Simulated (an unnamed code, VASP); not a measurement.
# One calculation of SrMg, two programs

```xyz
2
Lattice="3.6943 0.0000 0.0000 0.0000 3.6943 0.0000 0.0000 0.0000 3.6943" Properties=species:S:1:pos:R:3 pbc="T T T"
Sr    1.8472    1.8472    1.8472
Mg    0.0000    0.0000    0.0000
```

Change from the starting cell: volume scaled by 0.85, PAW files.

Alike in both runs: task electric field gradients; functional LDA; k mesh 9 × 9 × 9; occupations fermi-dirac, width 0.05 eV; no spin polarisation.

|  | VASP | unnamed code |
| --- | --- | --- |
| version | VASP 6.6.1 | unnamed code |
| potentials or method | VASP PAW LDA potentials, release 64 (Sr_sv, Mg) | PAW with the unnamed code's default frozen-core files, scalar-relativistic |
| plane-wave cutoff (eV) | 520 | 420 |
| valence electrons in the cell | 12 | 20 |

```csv
,VASP,unnamed code,unnamed code less VASP
pressure (GPa),10.9,10.9,+0.08
```

LDA's correlation is that of Perdew and Zunger in VASP and of Perdew and Wang (1992) in the unnamed code. VASP's potentials hold 12 valence electrons a cell and the unnamed code's 20, so a difference there can come from the potentials and not from the codes.

Time and hardware:

- unnamed code: 2.9 s of wall time on 1 thread of an Arm Neoverse V2, started by `dft run input.yaml --threads 1 --pin off --max-ram 2048MiB --backend cpu --events-out ev --progress --plain --runs-dir out`.

Each time is that of a single run on a host shared with other jobs, which can slow it. A time includes anything else that the run computed. The unnamed code was a development build. These times show the scale of the cost.
